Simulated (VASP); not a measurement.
# Zn2Ga2O3 (Amm2) in VASP: single point with PBE

Aim: the single point of Zn2Ga2O3 with PBE.

Program: VASP 6.6.1. These are calculated values, not measurements. Logs are shortened: lines on timing, memory, paths and dates and some standing lists are left out, and cuts for length are marked.

## (1) The cell of the first run

Symmetry: Amm2, No. 38, orthorhombic system. Conventional cell: a = 5.872 Å, b = 7.268 Å, c = 5.565 Å, α = 90.00°, β = 90.00°, γ = 90.00°. Zn (site symmetry m) has 2 O at 1.99 Å and 2 Ga at 2.66 Å within 2.7 Å. Within 2.4 Å of Ga (site symmetry m) lie 2 O at 1.80 to 1.87 Å. Within 2.5 Å of O (site symmetry m) lie 1 Ga at 1.87 Å and 2 Zn at 1.99 Å. O (site symmetry mm2) has 2 Ga at 1.80 Å within 2.4 Å.

The cell was generated, and may not be a known phase.

## (2) Single point, PBE

Input file INCAR:

```
SYSTEM = Zn2Ga2O3
ALGO = Normal ; EDIFF = 1E-7
ENCUT = 520 ; GGA = PE
ISIF = 2 ; ISMEAR = 0
LASPH = .TRUE. ; LCHARG = .FALSE.
LREAL = .FALSE. ; LWAVE = .FALSE.
NBANDS = 43 ; NELM = 80
PREC = Accurate ; SIGMA = 0.15
```

Input file KPOINTS:

```
k-points
0
G
  2 3 3
  0 0 0
```

Input file POSCAR:

```
Zn2Ga2O3
1.0
    5.8718309761      0.0000000000      0.0000000000
    0.0000000000      3.6341983149      2.7822740014
    0.0000000000     -3.6341983149      2.7822740014
Zn Ga O
2 2 3
Direct
    0.0000000000      0.3057379484      0.6960790477
    0.0000000000      0.6960790477      0.3057379484
    0.2317647765      0.8993645592      0.8993645592
    0.7682352235      0.8993645592      0.8993645592
    0.2298504036      0.5641024247      0.5641024247
    0.7701495964      0.5641024247      0.5641024247
    0.5000000000      0.0569855062      0.0569855062
```

Potentials or basis: VASP PAW PBE potentials, release 64 (Zn, Ga_d, O).

Started as:

```console
cat potpaw_PBE.64/Zn/POTCAR potpaw_PBE.64/Ga_d/POTCAR potpaw_PBE.64/O/POTCAR > POTCAR
mpirun -np 1 vasp_std > vasp.out
```

OUTCAR:

```text
SYSTEM = Zn2Ga2O3
   EDIFF = 1E-7
   ENCUT = 520
   GGA = PE
   ISIF = 2
   ISMEAR = 0
   LASPH = .TRUE.
   LREAL = .FALSE.
   NELM = 80
   PREC = Accurate

 ion  position               nearest neighbor table
   1  0.000  0.306  0.696-   5 1.99   6 1.99   3 2.66   4 2.66   2 2.84   2 2.89   2 2.89   4 2.96
                             3 2.96
   2  0.000  0.696  0.306-   5 1.99   6 1.99   3 2.66   4 2.66   1 2.84   1 2.89   1 2.89   3 2.96
                             4 2.96
   3  0.232  0.899  0.899-   7 1.80   5 1.87   1 2.66   2 2.66   4 2.72   2 2.96   1 2.96
   4  0.768  0.899  0.899-   7 1.80   6 1.87   1 2.66   2 2.66   3 2.72   2 2.96   1 2.96
   5  0.230  0.564  0.564-   3 1.87   2 1.99   1 1.99
   6  0.770  0.564  0.564-   4 1.87   2 1.99   1 1.99
   7  0.500  0.057  0.057-   3 1.80   4 1.80

  LATTYP: Found a base centered orthorhombic cell.
 ALAT       =     5.5645480028
 B/A-ratio  =     1.3061971298
 C/A-ratio  =     1.0552215514

  Lattice vectors:

 A1 = (   0.0000000000,   3.6341983149,   2.7822740014)
 A2 = (   0.0000000000,  -3.6341983149,   2.7822740014)
 A3 = (   5.8718309761,   0.0000000000,   0.0000000000)

Analysis of symmetry for initial positions (statically):
=====================================================================
 Subroutine PRICEL returns:
 Original cell was already a primitive cell.

 Routine SETGRP: Setting up the symmetry group for a
 base centered orthorhombic supercell.

 Subroutine GETGRP returns: Found  4 space group operations
 (whereof  4 operations were pure point group operations)
 out of a pool of  8 trial point group operations.

The static configuration has the point symmetry C_2v.

Analysis of symmetry for dynamics (positions and initial velocities):
=====================================================================
 Subroutine PRICEL returns:
 Original cell was already a primitive cell.

 Routine SETGRP: Setting up the symmetry group for a
 base centered orthorhombic supercell.

 Subroutine GETGRP returns: Found  4 space group operations
 (whereof  4 operations were pure point group operations)
 out of a pool of  8 trial point group operations.

The dynamic configuration has the point symmetry C_2v.

 Subroutine INISYM returns: Found  4 space group operations
 (whereof  4 operations are pure point group operations),
 and found     1 'primitive' translations

----------------------------------------------------------------------------------------

                                     Primitive cell

  volume of cell :     118.7441

  direct lattice vectors                    reciprocal lattice vectors
     5.871830976  0.000000000  0.000000000     0.170304630  0.000000000  0.000000000
     0.000000000  3.634198315  2.782274001     0.000000000  0.137581925  0.179709116
     0.000000000 -3.634198315  2.782274001     0.000000000 -0.137581925  0.179709116

  length of vectors
     5.871830976  4.576947237  4.576947237     0.170304630  0.226327533  0.226327533

  position of ions in fractional coordinates (direct lattice)
     0.000000000  0.305737948  0.696079048
     0.000000000  0.696079048  0.305737948
     0.231764777  0.899364559  0.899364559
     0.768235223  0.899364559  0.899364559
     0.229850404  0.564102425  0.564102425
     0.770149596  0.564102425  0.564102425
     0.500000000  0.056985506  0.056985506

  ion indices of the primitive-cell ions
   primitive index   ion index
                 1           1
                 2           2
                 3           3
                 4           4
                 5           5
                 6           6
                 7           7

----------------------------------------------------------------------------------------

 KPOINTS: k-points

Automatic generation of k-mesh.
 Grid dimensions read from file:
 generate k-points for:    2    3    3

 Generating k-lattice:

  Cartesian coordinates                     Fractional coordinates (reciprocal lattice)
     0.085152315  0.000000000  0.000000000     0.500000000  0.000000000  0.000000000
     0.000000000  0.045860642  0.059903039     0.000000000  0.333333333  0.000000000
     0.000000000 -0.045860642  0.059903039     0.000000000  0.000000000  0.333333333

  Length of vectors
     0.085152315  0.075442511  0.075442511

  Shift w.r.t. Gamma in fractional coordinates (k-lattice)
     0.000000000  0.000000000  0.000000000

 Subroutine IBZKPT returns following result:
 ===========================================

 Found      8 irreducible k-points:

 Following reciprocal coordinates:
            Coordinates               Weight
  0.000000  0.000000  0.000000      1.000000
  0.500000  0.000000  0.000000      1.000000
  0.000000  0.333333 -0.000000      4.000000
  0.500000  0.333333 -0.000000      4.000000
  0.000000  0.333333  0.333333      2.000000
  0.500000  0.333333  0.333333      2.000000
  0.000000 -0.333333  0.333333      2.000000
  0.500000 -0.333333  0.333333      2.000000
   k-points           NKPTS =      8   k-points in BZ     NKDIM =      8   number of bands    NBANDS=     43
   number of dos      NEDOS =    301   number of ions     NIONS =      7
   total plane-waves  NPLWV =  62208
   dimension x,y,z NGX =    48 NGY =   36 NGZ =   36
   dimension x,y,z NGXF=    96 NGYF=   72 NGZF=   72
   ions per type =               2   2   3
   NGX,Y,Z   is equivalent  to a cutoff of  13.59, 13.08, 13.08 a.u.
   NGXF,Y,Z  is equivalent  to a cutoff of  27.18, 26.15, 26.15 a.u.
 SYSTEM =  Zn2Ga2O3
   PREC   = accura    normal or accurate (medium, high low for compatibility)
   ISTART =      0    job   : 0-new  1-cont  2-samecut
   ICHARG =      2    charge: 1-file 2-atom 10-const
   ISPIN  =      1    spin polarized calculation?
   LNONCOLLINEAR =      F non collinear calculations
   LSORBIT =      F    spin-orbit coupling
   LASPH  =      T    aspherical Exc in radial PAW
   ENCUT  =  520.0 eV  38.22 Ry    6.18 a.u.  10.92  8.51  8.51*2*pi/ulx,y,z
   NELM   =     80;   NELMIN=  2; NELMDL= -5     # of ELM steps
   EDIFF  = 0.1E-06   stopping-criterion for ELM
   LREAL  =      F    real-space projection
   EDIFFG = 0.1E-05   stopping-criterion for IOM
   NSW    =      0    number of steps for IOM
   IBRION =     -1    ionic relax: 0-MD 1-quasi-New 2-CG
   NFREE  =      0    steps in history (QN), initial steepest desc. (CG)
   ISIF   =      2    stress and relaxation
   ISYM   =      2    0-nonsym 1-usesym 2-fastsym
   POTIM  = 0.5000    time-step for ionic-motion
   TEBEG  =    0.0;   TEEND  =   0.0 temperature during run
   PSTRESS=    0.0 pullay stress
   NELECT =      68.0000    total number of electrons
   NUPDOWN=      -1.0000    fix difference up-down
   EMIN   =  10.00;   EMAX   =-10.00  energy-range for DOS
   EFERMI =   0.00;   METHOD = LEGACY
   ISMEAR =     0;   SIGMA  =   0.15  broadening in eV -4-tet -1-fermi 0-gaus
   EFERMI_NEDOS =   21; number of points for ismear=-14 and -15
   IALGO  =     38    algorithm
   IMIX   =      4    mixing-type and parameters
     AMIX     =   0.40;   BMIX     =  1.00
     AMIX_MAG =   1.60;   BMIX_MAG =  1.00
  volume/ion in A,a.u.               =      16.96       114.47
  Fermi-wavevector in a.u.,A,eV,Ry     =   1.359483  2.569050 25.146206  1.848194
  Thomas-Fermi vector in A             =   2.486227
   LORBIT       =      0    0 simple, 1 ext, 2 COOP (PROOUT), +10 PAW based schemes
   GGA     = PE    functional components
   LHFCALC =     F    Hartree Fock is set to
   AEXX    =    0.0000 exact exchange contribution
   IVDW    =     0    specifies the selected vdW correction
   LEPSILON=     F    determine dielectric tensor
   LRPA    =     F    only Hartree local field effects (RPA)
 non-spin polarized calculation
 Gauss-broadening in eV      SIGMA  =   0.15
  energy-cutoff  :      520.00
  volume of cell :      118.74
 maximum number of plane-waves:      3238
 NGX is ok and might be reduce to    48

 number of electron      67.9999990 magnetization

 Free energy of the ion-electron system (eV)
  ---------------------------------------------------
  ext. energy  EPLUGINS =         0.00000000
  ---------------------------------------------------
  free energy    TOTEN  =       -28.47941340 eV

  energy without entropy =      -28.47704074  energy(sigma->0) =      -28.47822707

 E-fermi :   1.1398     XC(G=0):  -9.3556

 val. band max:        0.9426034041   @ k =   0.5000   0.0000   0.0000
 cond. band min:       1.3204121365   @ k =   0.0000   0.0000   0.0000
 fundamental gap:      0.3778087323
 Fermi energy:         1.1397636656

 k-point     1 :       0.0000    0.0000    0.0000
  band No.  band energies     occupation
      1     -17.4278      2.00000
      2     -17.0296      2.00000
      3     -16.6223      2.00000
      4     -13.3334      2.00000
      5     -13.3218      2.00000
      6     -13.3183      2.00000
[... 35 lines left out ...]
     42       9.7214      0.00000
     43       9.7215      0.00000

 k-point     2 :       0.5000    0.0000    0.0000
  band No.  band energies     occupation
      1     -17.2947      2.00000
      2     -17.1392      2.00000
      3     -16.6386      2.00000
      4     -13.4494      2.00000
      5     -13.2993      2.00000
      6     -13.2703      2.00000
[... 35 lines left out ...]
     42       9.2838      0.00000
     43       9.6727      0.00000

 k-point     3 :       0.0000    0.3333   -0.0000
  band No.  band energies     occupation
      1     -17.3682      2.00000
      2     -17.0661      2.00000
      3     -16.6120      2.00000
      4     -13.3359      2.00000
      5     -13.3210      2.00000
      6     -13.3184      2.00000
[... 183 lines left out ...]
      6     -13.3164      2.00000
[... 35 lines left out ...]
     42       9.4838      0.00000
     43       9.6710      0.00000

 k-point     8 :       0.5000   -0.3333    0.3333
  band No.  band energies     occupation
      1     -17.2783      2.00000
      2     -17.1067      2.00000
      3     -16.6410      2.00000
      4     -13.4482      2.00000
      5     -13.3003      2.00000
      6     -13.2668      2.00000
[... 35 lines left out ...]
     42       9.8420      0.00000
     43       9.9301      0.00000

------------------------ aborting loop because EDIFF is reached ----------------------------------------

  FORCE on cell =-STRESS in cart. coord.  units (eV):
  Direction    XX          YY          ZZ          XY          YZ          ZX
  --------------------------------------------------------------------------------------
  -------------------------------------------------------------------------------------
  Total        0.2955104      0.3130479      0.6968370      0.0000000      0.0000000      0.0000000
  in kB        3.9872296      4.2238586      9.4022052      0.0000000      0.0000000      0.0000000
  external PRESSURE =       5.8710978 kB  Pullay stress =       0.0000000 kB

 VOLUME and BASIS-vectors are now :
 -----------------------------------------------------------------------------
  energy-cutoff  :      520.00
  volume of cell :      118.74
      direct lattice vectors                 reciprocal lattice vectors
     5.871830976  0.000000000  0.000000000     0.170304630  0.000000000  0.000000000
     0.000000000  3.634198315  2.782274001     0.000000000  0.137581925  0.179709116
     0.000000000 -3.634198315  2.782274001     0.000000000 -0.137581925  0.179709116

 POSITION                                       TOTAL-FORCE (eV/Angst)
 -----------------------------------------------------------------------------------
      0.00000     -1.41858      2.78733        -0.000000     -0.112564     -0.050642
      0.00000      1.41858      2.78733        -0.000000      0.112564     -0.050642
      1.36088      0.00000      5.00456         0.010960      0.000000      0.053920
      4.51095      0.00000      5.00456        -0.010960      0.000000      0.053920
      1.34964      0.00000      3.13898         0.096578      0.000000     -0.019204
      4.52219      0.00000      3.13898        -0.096578      0.000000     -0.019204
      2.93592      0.00000      0.31710        -0.000000      0.000000      0.031850
 -----------------------------------------------------------------------------------
    total drift:                                0.000000      0.000000     -0.002244

  FREE ENERGIE OF THE ION-ELECTRON SYSTEM (eV)
  ---------------------------------------------------
  free  energy   TOTEN  =       -28.4794134038 eV

  energy  without entropy=      -28.4770407370  energy(sigma->0) =      -28.47822707
```

Wall time 31 s (1 thread of Intel Xeon 6975P-C (Granite Rapids), shared host); peak memory 0.23 GiB.

Results:

```
Free energy            : -28.4794 eV
Pressure               : 0.6 GPa
Largest force          : 0.123 eV/Å
Band gap on the k mesh : zero (bands 34 and 35 overlap by 0.38 eV)
```

Forces on the atoms (eV/Å):
```
Zn   0.000 -0.113 -0.051
Zn   0.000  0.113 -0.051
Ga   0.011  0.000  0.054
Ga  -0.011  0.000  0.054
O    0.097  0.000 -0.019
O   -0.097  0.000 -0.019
O    0.000  0.000  0.032
```

Caveat: the k points lie up to 0.54 Å⁻¹ apart.

The gap in the log of VASP goes by the Fermi energy; the results here count the filled bands.